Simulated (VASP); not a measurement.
Runs of VASP 6.6.1 on Si. The structure is that of space group Pm-3m (No. 221), or close to it. The cells are those of the table. The cell was generated, and may not be a known phase.

```csv
task,cell,k mesh,gap on the mesh (eV),pressure (GPa),relaxed volume (Å³/atom)
single point,"a = 4.658 Å, 4 atoms",10 × 10 × 10,none,0.0,-
relaxation of cell and atoms,"relaxed from a = 4.675 Å, 4 atoms",10 × 10 × 10,none,0.0,(a)
relaxation of cell and atoms,"relaxed from a = 4.244 Å, 4 atoms",4 × 4 × 4,none,-0.1,25.61
single point,"a = 4.675 Å, 4 atoms",4 × 4 × 4,none,0.0,-
```

Alike in all rows: level PBE; potentials or basis VASP PAW PBE potentials, release 64 (Si); no spin polarisation; cutoff (eV) 500; smearing gaussian 0.1 eV.

Question: Fill in the values left out.

Answer: (a) 25.23.

Caveats: some runs use coarse meshes; the volume moved by over 15 % at a fixed basis, so the end points are rough (at least some runs).

A gap of «none» marks levels without a gap at the run's occupations.

Wall time of the runs with 4 atoms in the input: PBE single point (2 runs), 12 to 44 s each; PBE cell relaxation (2 runs), 25 s to 1.8 min each. They ran on one MPI rank of Intel Xeon (Emerald Rapids) or Intel Xeon 8481C. This isn't a like-for-like benchmark. The hosts were shared, so the times are rough.
